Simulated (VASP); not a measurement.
Wanted: the native input for a VASP 6.6.1 run.

```
Task                   : single point
Functional             : PBE
Potentials or basis    : VASP PAW PBE potentials, release 64 (Ti_sv, C)
Cutoff                 : 520 eV
k mesh                 : 9 × 6 × 1
Occupations            : gaussian, width 0.1 eV
Spin                   : no spin polarisation
Dipole correction      : yes
Further INCAR settings : ALGO = Normal; EDIFF = 1e-07; NBANDS = 47
```

The structure of Ti6C lies in POSCAR:

```
Ti6C
1.0
    2.8319727860      0.0000000000      0.0000000000
    0.0000000000      4.5793473380      0.0000000000
    0.0000000000      0.0000000000     22.0506909065
Ti C
6 1
Direct
    0.5000000000      0.0000000000      0.1814002118
    0.0000000000      0.5000000000      0.2413504290
    0.5000000000      0.0000000000      0.3013006462
    0.5000000000      0.5000000000      0.3625816208
    0.0000000000      0.0000000000      0.4208167734
    0.5000000000      0.5000000000      0.4784743912
    1.0000000000      0.9000000000      0.5030837557
```

These files were run (other wordings do the same):

INCAR

```
SYSTEM = Ti6C
ALGO = Normal ; DIPOL = 0.5 0.5 0.356
EDIFF = 1E-7 ; ENCUT = 520
GGA = PE ; IDIPOL = 3
ISIF = 2 ; ISMEAR = 0
LASPH = .TRUE. ; LCHARG = .TRUE.
LDIPOL = .TRUE. ; LELF = .TRUE.
LREAL = .FALSE. ; LVACPOTAV = .TRUE.
LVHAR = .TRUE. ; LWAVE = .FALSE.
NBANDS = 47 ; NELM = 60
PREC = Accurate ; SIGMA = 0.1
```

KPOINTS

```
k-points
0
G
  9 6 1
  0 0 0
```

Potentials or basis: VASP PAW PBE potentials, release 64 (Ti_sv, C).

The run is started by

```sh
$ cat potpaw_PBE.64/Ti_sv/POTCAR potpaw_PBE.64/C/POTCAR > POTCAR
$ mpirun -np 1 vasp_std > vasp.out
```

It gave:

```yaml
Largest_force: 2.165 eV/Å
Band_gap_on_the_k_mesh: zero (bands 38 and 39 overlap by 0.11 eV)
```

Wall time 6.6 min on 1 thread of Intel(R) Xeon(R) 6975P-C (Granite Rapids) (shared host), peak memory 0.46 GiB.
